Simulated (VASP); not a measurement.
# BaS (R-3m) in VASP: single point with PBE

Aim: the single point of BaS with PBE.

All numbers are computed with VASP 6.6.1; they aren't measurements. Logs are shortened: lines on timing, memory, paths and dates and some standing lists are left out, and cuts for length are marked.

### Step 1. The cell of the first run

It takes space group R-3m (No. 166, trigonal). The conventional cell has a = 5.422 Å, b = 5.422 Å, c = 6.984 Å, α = 90.00°, β = 90.00°, γ = 120.00°. Ba (site symmetry -3m) has 8 S at 3.34 to 3.49 Å and 6 Ba at 3.90 Å within 4.4 Å. S (site symmetry -3m) has 8 Ba at 3.34 to 3.49 Å and 6 S at 3.90 Å within 4.4 Å.

### Step 2. Single point, PBE (strain along [111] +5.2%)

Input file INCAR:

```
  ALGO = Normal
  EDIFF = 1E-7
  ENCUT = 520
  GGA = PE
  ISIF = 2
  ISMEAR = -1
  LASPH = True
  LCHARG = False
  LREAL = False
  LWAVE = False
  NBANDS = 15
  NELM = 100
  PREC = Accurate
  SIGMA = 0.02
```

Input file KPOINTS:

```
k-points
0
Gamma
  6 6 6
```

Input file POSCAR:

```
BaS
1.0
    3.8998266999      0.0660684341      0.0660684341
    0.0660684341      3.8998266999      0.0660684341
    0.0660684341      0.0660684341      3.8998266999
Ba S
1 1
Direct
    0.0000000000      0.0000000000      0.0000000000
    0.5000000000      0.5000000000      0.5000000000
```

Potentials or basis: VASP PAW PBE potentials, release 64 (Ba_sv, S).

Launch:

```sh
cat potpaw_PBE.64/Ba_sv/POTCAR potpaw_PBE.64/S/POTCAR > POTCAR
mpirun -np 1 vasp_std > vasp.out
```

OUTCAR:

```text
EDIFF = 1E-7
   ENCUT = 520
   GGA = PE
   ISIF = 2
   ISMEAR = -1
   LASPH = True
   LREAL = False
   NELM = 100
   PREC = Accurate

 ion  position               nearest neighbor table
   1  0.000  0.000  0.000-   2 3.34   2 3.34   2 3.34   2 3.34   2 3.34   2 3.34   2 3.49   2 3.49

   2  0.500  0.500  0.500-   1 3.34   1 3.34   1 3.34   1 3.34   1 3.34   1 3.34   1 3.49   1 3.49

  LATTYP: Found a trigonal (rhomboedric) cell.
 ALAT       =     3.9009458296
 COS(alpha) =     0.0341501612

  Lattice vectors:

 A1 = (   3.8998266999,   0.0660684341,   0.0660684341)
 A2 = (   0.0660684341,   3.8998266999,   0.0660684341)
 A3 = (   0.0660684341,   0.0660684341,   3.8998266999)

Analysis of symmetry for initial positions (statically):
=====================================================================
 Subroutine PRICEL returns:
 Original cell was already a primitive cell.

 Routine SETGRP: Setting up the symmetry group for a
 trigonal (rhombohedral) supercell.

 Subroutine GETGRP returns: Found 12 space group operations
 (whereof 12 operations were pure point group operations)
 out of a pool of 12 trial point group operations.

The static configuration has the point symmetry D_3d.

Analysis of symmetry for dynamics (positions and initial velocities):
=====================================================================
 Subroutine PRICEL returns:
 Original cell was already a primitive cell.

 Routine SETGRP: Setting up the symmetry group for a
 trigonal (rhombohedral) supercell.

 Subroutine GETGRP returns: Found 12 space group operations
 (whereof 12 operations were pure point group operations)
 out of a pool of 12 trial point group operations.

The dynamic configuration has the point symmetry D_3d.

 Subroutine INISYM returns: Found 12 space group operations
 (whereof 12 operations are pure point group operations),
 and found     1 'primitive' translations

----------------------------------------------------------------------------------------

                                     Primitive cell

  volume of cell :      59.2606

  direct lattice vectors                    reciprocal lattice vectors
     3.899826700  0.066068434  0.066068434     0.256566472 -0.004274179 -0.004274179
     0.066068434  3.899826700  0.066068434    -0.004274179  0.256566472 -0.004274179
     0.066068434  0.066068434  3.899826700    -0.004274179 -0.004274179  0.256566472

  length of vectors
     3.900945830  3.900945830  3.900945830     0.256637666  0.256637666  0.256637666

  position of ions in fractional coordinates (direct lattice)
     0.000000000  0.000000000  0.000000000
     0.500000000  0.500000000  0.500000000

  ion indices of the primitive-cell ions
   primitive index   ion index
                 1           1
                 2           2

----------------------------------------------------------------------------------------

 KPOINTS: k-points

Automatic generation of k-mesh.
 Grid dimensions read from file:
 generate k-points for:    6    6    6

 Generating k-lattice:

  Cartesian coordinates                     Fractional coordinates (reciprocal lattice)
     0.042761079 -0.000712363 -0.000712363     0.166666667  0.000000000  0.000000000
    -0.000712363  0.042761079 -0.000712363     0.000000000  0.166666667  0.000000000
    -0.000712363 -0.000712363  0.042761079     0.000000000  0.000000000  0.166666667

  Length of vectors
     0.042772944  0.042772944  0.042772944

  Shift w.r.t. Gamma in fractional coordinates (k-lattice)
     0.000000000  0.000000000  0.000000000

 Subroutine IBZKPT returns following result:
 ===========================================

 Found     32 irreducible k-points:

 Following reciprocal coordinates:
            Coordinates               Weight
  0.000000  0.000000  0.000000      1.000000
  0.166667  0.000000 -0.000000      6.000000
  0.333333  0.000000  0.000000      6.000000
  0.500000  0.000000  0.000000      3.000000
  0.166667  0.166667  0.000000      6.000000
  0.333333  0.166667  0.000000     12.000000
[... 16 lines left out ...]
  0.500000  0.500000  0.166667      6.000000
 -0.333333  0.500000  0.166667     12.000000
 [... further k-points ...]
   k-points           NKPTS =     32   k-points in BZ     NKDIM =     32   number of bands    NBANDS=     15
   number of dos      NEDOS =    301   number of ions     NIONS =      2
   total plane-waves  NPLWV =  27000
   dimension x,y,z NGX =    30 NGY =   30 NGZ =   30
   dimension x,y,z NGXF=    60 NGYF=   60 NGZF=   60
   ions per type =               1   1
   NGX,Y,Z   is equivalent  to a cutoff of  12.79, 12.79, 12.79 a.u.
   NGXF,Y,Z  is equivalent  to a cutoff of  25.57, 25.57, 25.57 a.u.
 SYSTEM =  unknown system
   PREC   = accura    normal or accurate (medium, high low for compatibility)
   ISTART =      0    job   : 0-new  1-cont  2-samecut
   ICHARG =      2    charge: 1-file 2-atom 10-const
   ISPIN  =      1    spin polarized calculation?
   LNONCOLLINEAR =      F non collinear calculations
   LSORBIT =      F    spin-orbit coupling
   LASPH  =      T    aspherical Exc in radial PAW
   ENCUT  =  520.0 eV  38.22 Ry    6.18 a.u.   7.25  7.25  7.25*2*pi/ulx,y,z
   NELM   =    100;   NELMIN=  2; NELMDL= -5     # of ELM steps
   EDIFF  = 0.1E-06   stopping-criterion for ELM
   LREAL  =      F    real-space projection
   EDIFFG = 0.1E-05   stopping-criterion for IOM
   NSW    =      0    number of steps for IOM
   IBRION =     -1    ionic relax: 0-MD 1-quasi-New 2-CG
   NFREE  =      0    steps in history (QN), initial steepest desc. (CG)
   ISIF   =      2    stress and relaxation
   ISYM   =      2    0-nonsym 1-usesym 2-fastsym
   POTIM  = 0.5000    time-step for ionic-motion
   TEBEG  =    0.0;   TEEND  =   0.0 temperature during run
   PSTRESS=    0.0 pullay stress
   NELECT =      16.0000    total number of electrons
   NUPDOWN=      -1.0000    fix difference up-down
   EMIN   =  10.00;   EMAX   =-10.00  energy-range for DOS
   EFERMI =   0.00;   METHOD = LEGACY
   ISMEAR =    -1;   SIGMA  =   0.02  broadening in eV -4-tet -1-fermi 0-gaus
   EFERMI_NEDOS =   21; number of points for ismear=-14 and -15
   IALGO  =     38    algorithm
   IMIX   =      4    mixing-type and parameters
     AMIX     =   0.40;   BMIX     =  1.00
     AMIX_MAG =   1.60;   BMIX_MAG =  1.00
  volume/ion in A,a.u.               =      29.63       199.96
  Fermi-wavevector in a.u.,A,eV,Ry     =   1.058099  1.999516 15.232711  1.119573
  Thomas-Fermi vector in A             =   2.193396
   LORBIT       =      0    0 simple, 1 ext, 2 COOP (PROOUT), +10 PAW based schemes
   GGA     = PE    functional components
   LHFCALC =     F    Hartree Fock is set to
   AEXX    =    0.0000 exact exchange contribution
   IVDW    =     0    specifies the selected vdW correction
   LEPSILON=     F    determine dielectric tensor
   LRPA    =     F    only Hartree local field effects (RPA)
 non-spin polarized calculation
  energy-cutoff  :      520.00
  volume of cell :       59.26
 maximum number of plane-waves:      1611
 NGX is ok and might be reduce to    30

 number of electron      16.0000003 magnetization

 Free energy of the ion-electron system (eV)
  ---------------------------------------------------
  ext. energy  EPLUGINS =         0.00000000
  ---------------------------------------------------
  free energy    TOTEN  =        -9.74563788 eV

  energy without entropy =       -9.74563788  energy(sigma->0) =       -9.74563788

 E-fermi :   3.1922     XC(G=0):  -9.1812

 val. band max:        2.7158685535   @ k =   0.5000   0.5000   0.0000
 cond. band min:       4.2434643641   @ k =   0.0000   0.0000   0.0000
 fundamental gap:      1.5275958106
 Fermi energy:         3.1922034918

 k-point     1 :       0.0000    0.0000    0.0000
  band No.  band energies     occupation
      1     -24.5248      2.00000
      2      -9.3676      2.00000
      3      -9.3676      2.00000
      4      -9.3540      2.00000
      5      -8.2406      2.00000
      6       2.5784      2.00000
      7       2.5784      2.00000
      8       2.5923      2.00000
      9       4.2435      0.00000
     10       4.2435      0.00000
     11       6.1674      0.00000
     12       8.9322      0.00000
     13       8.9322      0.00000
     14       9.3029      0.00000
     15      13.5001      0.00000

 k-point     2 :       0.1667    0.0000   -0.0000
  band No.  band energies     occupation
      1     -24.5066      2.00000
      2      -9.7872      2.00000
      3      -9.3415      2.00000
      4      -9.3358      2.00000
      5      -7.8815      2.00000
      6       1.6264      2.00000
      7       2.4039      2.00000
      8       2.4812      2.00000
      9       4.4338      0.00000
     10       5.1951      0.00000
     11       7.0775      0.00000
     12       9.0308      0.00000
     13       9.0340      0.00000
     14       9.2718      0.00000
     15      11.9218      0.00000

 k-point     3 :       0.3333    0.0000    0.0000
  band No.  band energies     occupation
      1     -24.4698      2.00000
      2     -10.3575      2.00000
      3      -9.2907      2.00000
      4      -9.2883      2.00000
      5      -7.4054      2.00000
      6       0.4228      2.00000
      7       2.0684      2.00000
      8       2.2615      2.00000
      9       4.9036      0.00000
     10       7.1851      0.00000
     11       8.4894      0.00000
     12       9.1642      0.00000
     13       9.3887      0.00000
     14       9.6079      0.00000
     15      10.0779      0.00000
[... 343 lines left out ...]
 k-point    23 :       0.5000    0.5000    0.1667
  band No.  band energies     occupation
      1     -24.3668      2.00000
      2     -10.0596      2.00000
      3     -10.0053      2.00000
      4      -9.3784      2.00000
      5      -7.7654      2.00000
      6       0.9811      2.00000
      7       1.0477      2.00000
      8       1.7821      2.00000
      9       5.7115      0.00000
     10       7.1112      0.00000
     11       7.5170      0.00000
     12       7.5437      0.00000
     13      11.1996      0.00000
     14      12.4346      0.00000
     15      12.6051      0.00000

 k-point    24 :      -0.3333    0.5000    0.1667
  band No.  band energies     occupation
      1     -24.3837      2.00000
      2     -10.1484      2.00000
      3      -9.8551      2.00000
      4      -9.4113      2.00000
      5      -7.6614      2.00000
      6       0.9125      2.00000
      7       1.0889      2.00000
      8       2.0572      2.00000
      9       5.9767      0.00000
     10       6.8548      0.00000
     11       7.3684      0.00000
     12       8.2301      0.00000
     13       9.6641      0.00000
     14      11.9873      0.00000
     15      12.1046      0.00000

 [... further k-points ...]

------------------------ aborting loop because EDIFF is reached ----------------------------------------

  FORCE on cell =-STRESS in cart. coord.  units (eV):
  Direction    XX          YY          ZZ          XY          YZ          ZX
  --------------------------------------------------------------------------------------
  -------------------------------------------------------------------------------------
  Total       -0.3425947     -0.3425947     -0.3425947     -0.0368137     -0.0368137     -0.0368137
  in kB       -9.2624359     -9.2624359     -9.2624359     -0.9953009     -0.9953009     -0.9953009
  external PRESSURE =      -9.2624359 kB  Pullay stress =       0.0000000 kB

 VOLUME and BASIS-vectors are now :
 -----------------------------------------------------------------------------
  energy-cutoff  :      520.00
  volume of cell :       59.26
      direct lattice vectors                 reciprocal lattice vectors
     3.899826700  0.066068434  0.066068434     0.256566472 -0.004274179 -0.004274179
     0.066068434  3.899826700  0.066068434    -0.004274179  0.256566472 -0.004274179
     0.066068434  0.066068434  3.899826700    -0.004274179 -0.004274179  0.256566472

 POSITION                                       TOTAL-FORCE (eV/Angst)
 -----------------------------------------------------------------------------------
      0.00000      0.00000      0.00000         0.000000     -0.000000      0.000000
      2.01598      2.01598      2.01598        -0.000000      0.000000      0.000000
 -----------------------------------------------------------------------------------
    total drift:                                0.000000     -0.000000     -0.000000

  FREE ENERGIE OF THE ION-ELECTRON SYSTEM (eV)
  ---------------------------------------------------
  free  energy   TOTEN  =        -9.7456378773 eV

  energy  without entropy=       -9.7456378773  energy(sigma->0) =       -9.74563788
```

Run time: 15 s. Hardware: 1 thread of Intel Xeon Platinum 8488C (Sapphire Rapids), shared host; peak memory 0.18 GiB.

Results:

```yaml
Free_energy: -9.7456 eV
Pressure: -0.9 GPa
Band_gap_on_the_k_mesh: 1.53 eV (least direct gap 1.65 eV)
```

Caveat: the cell differs from its parent crystal (strain along [111] +5.2%); the structure was generated, so it needn't be the stable form of BaS; spin-orbit coupling is left out, which moves the levels of the heavy elements.
